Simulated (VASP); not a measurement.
# O (Fd-3m) in VASP: notebook, part 2 of 2

VASP 6.6.1. Earlier steps stand in the parts before.

## 3. Single point, r2SCAN

This run uses another cell than the first one, of 10.47 Å³/atom.

Input file POSCAR:

```
O
1.0
    0.0000000000      2.1875619990      2.1875619990
    2.1875619990      0.0000000000      2.1875619990
    2.1875619990      2.1875619990      0.0000000000
O
2
Direct
    0.0000000000      0.0000000000      0.0000000000
    0.2500000000      0.2500000000      0.2500000000
```

Input file INCAR.step1:

```
  PREC = Accurate
  ENCUT = 520
  ISMEAR = -1
  SIGMA = 0.1
  LREAL = F
  LASPH = T
  NELM = 60
  NBANDS = 13
  GGA = PE
  ALGO = Normal
  EDIFF = 1E-4
  LWAVE = T
  LCHARG = F
```

Input file INCAR.step2:

```
  PREC = Accurate
  ENCUT = 520
  EDIFF = 1E-6
  ISMEAR = -1
  SIGMA = 0.1
  LREAL = F
  LASPH = T
  NELM = 60
  ALGO = Normal
  ISIF = 2
  LWAVE = F
  LCHARG = T
  METAGGA = R2SCAN
  LMIXTAU = T
  LELF = T
  LVHAR = T
  NBANDS = 13
  ISTART = 1
```

Input file KPOINTS:

```
Automatic mesh
0
Gamma
  13 13 13
```

Potentials or basis: VASP PAW PBE potentials, release 64 (O).

On the command line:

```sh
> cat potpaw_PBE.64/O/POTCAR > POTCAR
> cp INCAR.step1 INCAR
> mpirun -np 1 vasp_std > vasp.out
> cp INCAR.step2 INCAR
> mpirun -np 1 vasp_std > vasp.out
```

OUTCAR:

```text
PREC = Accurate
   ENCUT = 520
   EDIFF = 1E-6
   ISMEAR = -1
   LREAL = F
   LASPH = T
   NELM = 60
   ISIF = 2
   METAGGA = R2SCAN
   ISTART = 1

 ion  position               nearest neighbor table
   1  0.000  0.000  0.000-   2 1.89   2 1.89   2 1.89   2 1.89
   2  0.250  0.250  0.250-   1 1.89   1 1.89   1 1.89   1 1.89

  LATTYP: Found a face centered cubic cell.
 ALAT       =     4.3751239980

  Lattice vectors:

 A1 = (   0.0000000000,   2.1875619990,   2.1875619990)
 A2 = (   2.1875619990,   0.0000000000,   2.1875619990)
 A3 = (   2.1875619990,   2.1875619990,   0.0000000000)

Analysis of symmetry for initial positions (statically):
=====================================================================
 Subroutine PRICEL returns:
 Original cell was already a primitive cell.

 Routine SETGRP: Setting up the symmetry group for a
 face centered cubic supercell.

 Subroutine GETGRP returns: Found 48 space group operations
 (whereof 24 operations were pure point group operations)
 out of a pool of 48 trial point group operations.

The static configuration has the point symmetry T_d .
 The point group associated with its full space group is O_h .

Analysis of symmetry for dynamics (positions and initial velocities):
=====================================================================
 Subroutine PRICEL returns:
 Original cell was already a primitive cell.

 Routine SETGRP: Setting up the symmetry group for a
 face centered cubic supercell.

 Subroutine GETGRP returns: Found 48 space group operations
 (whereof 24 operations were pure point group operations)
 out of a pool of 48 trial point group operations.

The dynamic configuration has the point symmetry T_d .
 The point group associated with its full space group is O_h .

 Subroutine INISYM returns: Found 48 space group operations
 (whereof 24 operations are pure point group operations),
 and found     1 'primitive' translations

----------------------------------------------------------------------------------------

                                     Primitive cell

  volume of cell :      20.9368

  direct lattice vectors                    reciprocal lattice vectors
     0.000000000  2.187561999  2.187561999    -0.228564950  0.228564950  0.228564950
     2.187561999  0.000000000  2.187561999     0.228564950 -0.228564950  0.228564950
     2.187561999  2.187561999  0.000000000     0.228564950  0.228564950 -0.228564950

  length of vectors
     3.093679848  3.093679848  3.093679848     0.395886107  0.395886107  0.395886107

  position of ions in fractional coordinates (direct lattice)
     0.000000000  0.000000000  0.000000000
     0.250000000  0.250000000  0.250000000

  ion indices of the primitive-cell ions
   primitive index   ion index
                 1           1
                 2           2

----------------------------------------------------------------------------------------

 KPOINTS: Automatic mesh

Automatic generation of k-mesh.
 Grid dimensions read from file:
 generate k-points for:   13   13   13

 Generating k-lattice:

  Cartesian coordinates                     Fractional coordinates (reciprocal lattice)
    -0.017581919  0.017581919  0.017581919     0.076923077  0.000000000  0.000000000
     0.017581919 -0.017581919  0.017581919     0.000000000  0.076923077  0.000000000
     0.017581919  0.017581919 -0.017581919     0.000000000  0.000000000  0.076923077

  Length of vectors
     0.030452777  0.030452777  0.030452777

  Shift w.r.t. Gamma in fractional coordinates (k-lattice)
     0.000000000  0.000000000  0.000000000

 Subroutine IBZKPT returns following result:
 ===========================================

 Found     84 irreducible k-points:

 Following reciprocal coordinates:
            Coordinates               Weight
  0.000000  0.000000  0.000000      1.000000
  0.076923  0.000000  0.000000      8.000000
  0.153846  0.000000  0.000000      8.000000
  0.230769  0.000000  0.000000      8.000000
  0.307692  0.000000  0.000000      8.000000
  0.384615  0.000000  0.000000      8.000000
[... 16 lines left out ...]
  0.384615  0.153846  0.000000     24.000000
  0.461538  0.153846  0.000000     24.000000
 [... further k-points ...]
   k-points           NKPTS =     84   k-points in BZ     NKDIM =     84   number of bands    NBANDS=     13
   number of dos      NEDOS =    301   number of ions     NIONS =      2
   total plane-waves  NPLWV =  13824
   dimension x,y,z NGX =    24 NGY =   24 NGZ =   24
   dimension x,y,z NGXF=    48 NGYF=   48 NGZF=   48
   ions per type =               2
   NGX,Y,Z   is equivalent  to a cutoff of  12.90, 12.90, 12.90 a.u.
   NGXF,Y,Z  is equivalent  to a cutoff of  25.79, 25.79, 25.79 a.u.
 SYSTEM =  unknown system
   PREC   = accura    normal or accurate (medium, high low for compatibility)
   ISTART =      1    job   : 0-new  1-cont  2-samecut
   ICHARG =      0    charge: 1-file 2-atom 10-const
   ISPIN  =      1    spin polarized calculation?
   LNONCOLLINEAR =      F non collinear calculations
   LSORBIT =      F    spin-orbit coupling
   LASPH  =      T    aspherical Exc in radial PAW
   ENCUT  =  520.0 eV  38.22 Ry    6.18 a.u.   5.75  5.75  5.75*2*pi/ulx,y,z
   NELM   =     60;   NELMIN=  2; NELMDL=  0     # of ELM steps
   EDIFF  = 0.1E-05   stopping-criterion for ELM
   LREAL  =      F    real-space projection
   EDIFFG = 0.1E-04   stopping-criterion for IOM
   NSW    =      0    number of steps for IOM
   IBRION =     -1    ionic relax: 0-MD 1-quasi-New 2-CG
   NFREE  =      0    steps in history (QN), initial steepest desc. (CG)
   ISIF   =      2    stress and relaxation
   ISYM   =      2    0-nonsym 1-usesym 2-fastsym
   POTIM  = 0.5000    time-step for ionic-motion
   TEBEG  =    0.0;   TEEND  =   0.0 temperature during run
   PSTRESS=    0.0 pullay stress
   NELECT =      12.0000    total number of electrons
   NUPDOWN=      -1.0000    fix difference up-down
   EMIN   =  10.00;   EMAX   =-10.00  energy-range for DOS
   EFERMI =   0.00;   METHOD = LEGACY
   ISMEAR =    -1;   SIGMA  =   0.10  broadening in eV -4-tet -1-fermi 0-gaus
   EFERMI_NEDOS =   21; number of points for ismear=-14 and -15
   IALGO  =     38    algorithm
   IMIX   =      4    mixing-type and parameters
     AMIX     =   0.40;   BMIX     =  1.00
     AMIX_MAG =   1.60;   BMIX_MAG =  1.00
  volume/ion in A,a.u.               =      10.47        70.64
  Fermi-wavevector in a.u.,A,eV,Ry     =   1.359873  2.569787 25.160620  1.849253
  Thomas-Fermi vector in A             =   2.486583
   LORBIT       =      0    0 simple, 1 ext, 2 COOP (PROOUT), +10 PAW based schemes
   METAGGA = R2SCAN    functional components
   LHFCALC =     F    Hartree Fock is set to
   AEXX    =    0.0000 exact exchange contribution
   IVDW    =     0    specifies the selected vdW correction
   LEPSILON=     F    determine dielectric tensor
   LRPA    =     F    only Hartree local field effects (RPA)
 non-spin polarized calculation
  energy-cutoff  :      520.00
  volume of cell :       20.94
 maximum number of plane-waves:       572
   NGX = 11   NGY = 11   NGZ = 11

 number of electron      11.9999993 magnetization

 Free energy of the ion-electron system (eV)
  ---------------------------------------------------
  ext. energy  EPLUGINS =         0.00000000
  ---------------------------------------------------
  free energy    TOTEN  =        -7.50821577 eV

  energy without entropy =       -7.46365949  energy(sigma->0) =       -7.48593763

 E-fermi :   0.2883     XC(G=0): -10.8099

 val. band max:        0.2793125446   @ k =  -0.4615   0.1538   0.0000
 cond. band min:       0.2906368521   @ k =  -0.3077   0.1538   0.0000
 fundamental gap:      0.0113243075
 Fermi energy:         0.2883376601

 k-point     1 :       0.0000    0.0000    0.0000
  band No.  band energies     occupation
      1     -22.5672      2.00000
      2     -14.3135      2.00000
      3      -3.7416      2.00000
      4      -3.7416      2.00000
      5      -3.7416      2.00000
      6      -0.4029      1.99801
      7      -0.4029      1.99801
      8      -0.4029      1.99801
      9      10.4859      0.00000
     10      24.8192      0.00000
     11      24.8192      0.00000
     12      24.8192      0.00000
     13      25.5988      0.00000
[... 353 lines left out ...]
 k-point    24 :       0.4615    0.1538    0.0000
  band No.  band energies     occupation
      1     -20.7411      2.00000
      2     -17.1248      2.00000
      3      -5.8920      2.00000
      4      -5.0277      2.00000
      5      -3.3680      2.00000
      6       0.0301      1.85946
      7       1.0970      0.00062
      8       1.5767      0.00001
      9      13.7507      0.00000
     10      16.4567      0.00000
     11      22.0479      0.00000
     12      22.2101      0.00000
     13      29.5113      0.00000

 [... further k-points ...]
[... 5 lines left out ...]
  --------------------------------------------------------------------------------------
  -------------------------------------------------------------------------------------
  Total       -0.2951434     -0.2951434     -0.2951434      0.0000000     -0.0000000      0.0000000
  in kB      -22.5856460    -22.5856460    -22.5856460      0.0000000     -0.0000000      0.0000000
  external PRESSURE =     -22.5856460 kB  Pullay stress =       0.0000000 kB

 VOLUME and BASIS-vectors are now :
 -----------------------------------------------------------------------------
  energy-cutoff  :      520.00
  volume of cell :       20.94
      direct lattice vectors                 reciprocal lattice vectors
     0.000000000  2.187561999  2.187561999    -0.228564950  0.228564950  0.228564950
     2.187561999  0.000000000  2.187561999     0.228564950 -0.228564950  0.228564950
     2.187561999  2.187561999  0.000000000     0.228564950  0.228564950 -0.228564950

 POSITION                                       TOTAL-FORCE (eV/Angst)
 -----------------------------------------------------------------------------------
      0.00000      0.00000      0.00000         0.000000      0.000000      0.000000
      1.09378      1.09378      1.09378        -0.000000     -0.000000     -0.000000
 -----------------------------------------------------------------------------------
    total drift:                               -0.000000      0.000000      0.000000

  FREE ENERGIE OF THE ION-ELECTRON SYSTEM (eV)
  ---------------------------------------------------
  free  energy   TOTEN  =        -7.5082157720 eV

  energy  without entropy=       -7.4636594885  energy(sigma->0) =       -7.48593763
```

OUTCAR.step1:

```text
PREC = Accurate
   ENCUT = 520
   ISMEAR = -1
   LREAL = F
   LASPH = T
   NELM = 60
[... 604 lines left out ...]
 -----------------------------------------------------------------------------------
      0.00000      0.00000      0.00000         0.000000     -0.000000     -0.000000
      1.09378      1.09378      1.09378        -0.000000      0.000000      0.000000
 -----------------------------------------------------------------------------------
    total drift:                               -0.000000      0.000000      0.000000

  FREE ENERGIE OF THE ION-ELECTRON SYSTEM (eV)
  ---------------------------------------------------
  free  energy   TOTEN  =        -6.2093719300 eV

  energy  without entropy=       -6.1620846998  energy(sigma->0) =       -6.18572831
```

It took 64 s on 1 thread of Intel Xeon 8481C, shared host; peak memory 0.14 GiB.

What came out:

```
Free energy            : -7.5082 eV
Pressure               : -2.3 GPa
Band gap on the k mesh : zero (bands 6 and 7 overlap by 1.13 eV)
```

Caveat: the PAW data sets were made with another functional, which shifts forces and pressure a little.

## 4. Single point, r2SCAN

This run uses another cell than the first one, of 11.11 Å³/atom.

Input file POSCAR:

```
O
1.0
    0.0000000000      2.2313247962      2.2313247962
    2.2313247962      0.0000000000      2.2313247962
    2.2313247962      2.2313247962      0.0000000000
O
2
Direct
    0.0000000000      0.0000000000      0.0000000000
    0.2500000000      0.2500000000      0.2500000000
```

Input file INCAR.step1:

```
SYSTEM = O
PREC = Accurate ; ENCUT = 520
ISMEAR = -1 ; SIGMA = 0.1
LREAL = .False. ; LASPH = .True.
NELM = 80 ; NBANDS = 13
GGA = PE ; ALGO = Normal
EDIFF = 1E-4 ; LWAVE = .True.
LCHARG = .False.
```

Input file INCAR.step2:

```
SYSTEM = O
PREC = Accurate ; ENCUT = 520
EDIFF = 1E-6 ; ISMEAR = -1
SIGMA = 0.1 ; LREAL = .False.
LASPH = .True. ; NELM = 80
ALGO = Normal ; ISIF = 2
LWAVE = .False. ; LCHARG = .False.
METAGGA = R2SCAN ; LMIXTAU = .True.
NBANDS = 13 ; ISTART = 1
```

Input file KPOINTS:

```
Automatic mesh
0
Gamma
  13 13 13
  0 0 0
```

Potentials or basis: VASP PAW PBE potentials, release 64 (O).

On the command line:

```sh
> cat potpaw_PBE.64/O/POTCAR > POTCAR
> cp INCAR.step1 INCAR
> mpirun -np 1 vasp_std > vasp.out
> cp INCAR.step2 INCAR
> mpirun -np 1 vasp_std > vasp.out
```

OUTCAR:

```text
SYSTEM = O
   PREC = Accurate
   ENCUT = 520
   EDIFF = 1E-6
   ISMEAR = -1
   LREAL = .False.
   LASPH = .True.
   NELM = 80
   ISIF = 2
   METAGGA = R2SCAN
   ISTART = 1

 ion  position               nearest neighbor table
   1  0.000  0.000  0.000-   2 1.93   2 1.93   2 1.93   2 1.93
   2  0.250  0.250  0.250-   1 1.93   1 1.93   1 1.93   1 1.93

  LATTYP: Found a face centered cubic cell.
 ALAT       =     4.4626495924

  Lattice vectors:

 A1 = (   0.0000000000,   2.2313247962,   2.2313247962)
 A2 = (   2.2313247962,   0.0000000000,   2.2313247962)
 A3 = (   2.2313247962,   2.2313247962,   0.0000000000)

Analysis of symmetry for initial positions (statically):
=====================================================================
 Subroutine PRICEL returns:
 Original cell was already a primitive cell.

 Routine SETGRP: Setting up the symmetry group for a
 face centered cubic supercell.

 Subroutine GETGRP returns: Found 48 space group operations
 (whereof 24 operations were pure point group operations)
 out of a pool of 48 trial point group operations.

The static configuration has the point symmetry T_d .
 The point group associated with its full space group is O_h .

[... 165 lines left out ...]
 Fermi energy:        -0.3720301366

 k-point     1 :       0.0000    0.0000    0.0000
  band No.  band energies     occupation
      1     -22.6256      2.00000
      2     -15.1734      2.00000
      3      -4.1172      2.00000
      4      -4.1172      2.00000
      5      -4.1172      2.00000
      6      -0.9789      1.99538
      7      -0.9789      1.99538
      8      -0.9789      1.99538
      9       9.6706      0.00000
     10      23.7777      0.00000
     11      23.7777      0.00000
     12      23.7777      0.00000
     13      24.6167      0.00000
[... 354 lines left out ...]
  band No.  band energies     occupation
      1     -20.9534      2.00000
      2     -17.6461      2.00000
      3      -6.1126      2.00000
      4      -5.3051      2.00000
      5      -3.8272      2.00000
      6      -0.6272      1.85537
      7       0.3907      0.00097
      8       0.8102      0.00001
      9      12.9139      0.00000
     10      15.6438      0.00000
     11      20.9672      0.00000
     12      21.2271      0.00000
     13      28.1076      0.00000

 [... further k-points ...]
[... 5 lines left out ...]
  --------------------------------------------------------------------------------------
  -------------------------------------------------------------------------------------
  Total       -1.2234554     -1.2234554     -1.2234554      0.0000000      0.0000000      0.0000000
  in kB      -88.2227000    -88.2227000    -88.2227000      0.0000000      0.0000000      0.0000000
  external PRESSURE =     -88.2227000 kB  Pullay stress =       0.0000000 kB

 VOLUME and BASIS-vectors are now :
 -----------------------------------------------------------------------------
  energy-cutoff  :      520.00
  volume of cell :       22.22
      direct lattice vectors                 reciprocal lattice vectors
     0.000000000  2.231324796  2.231324796    -0.224082124  0.224082124  0.224082124
     2.231324796  0.000000000  2.231324796     0.224082124 -0.224082124  0.224082124
     2.231324796  2.231324796  0.000000000     0.224082124  0.224082124 -0.224082124

 POSITION                                       TOTAL-FORCE (eV/Angst)
 -----------------------------------------------------------------------------------
      0.00000      0.00000      0.00000         0.000000     -0.000000     -0.000000
      1.11566      1.11566      1.11566        -0.000000      0.000000      0.000000
 -----------------------------------------------------------------------------------
    total drift:                               -0.000000      0.000000      0.000000

  FREE ENERGIE OF THE ION-ELECTRON SYSTEM (eV)
  ---------------------------------------------------
  free  energy   TOTEN  =        -7.4648827954 eV

  energy  without entropy=       -7.4189202495  energy(sigma->0) =       -7.44190152
```

Run time: 62 s. Hardware: 1 thread of Intel Xeon (Emerald Rapids), shared host; peak memory 0.14 GiB.

What came out:

```yaml
Free_energy: -7.4649 eV
Pressure: -8.8 GPa
Band_gap_on_the_k_mesh: zero (bands 6 and 7 overlap by 1.04 eV)
```

Levels at points of the mesh, in eV from the Fermi level:
| k point | band 2 | band 3 | band 4 | band 5 | band 6 | band 7 | band 8 | band 9 | band 10 | band 11 |
| --- | --- | --- | --- | --- | --- | --- | --- | --- | --- | --- |
| (0.00, 0.00, 0.00) | -14.80 | -3.75 | -3.75 | -3.75 | -0.61 | -0.61 | -0.61 | 10.04 | 24.15 | 24.15 |

Caveat: the cell stands under tension; the PAW data sets were made with another functional, which shifts forces and pressure a little.

## 5. Overview

```csv
cell,gap on the mesh (eV),pressure (GPa)
"a = 3.062 Å, angles 60.0°, 2 atoms",none,1.9
"a = 3.094 Å, angles 60.0°, 2 atoms",none,-2.3
"a = 3.156 Å, angles 60.0°, 2 atoms",none,-8.8
```

Alike in all rows: task single point; level r2SCAN; potentials or basis VASP PAW PBE potentials, release 64 (O); no spin polarisation; k mesh 13 × 13 × 13; cutoff (eV) 520; smearing fermi-dirac 0.1 eV.

Caveats: the PAW data sets were made with another functional, which shifts forces and pressure a little; the cell stands under tension (at least some runs).

Absolute energies hang on the potentials; compare differences alone.
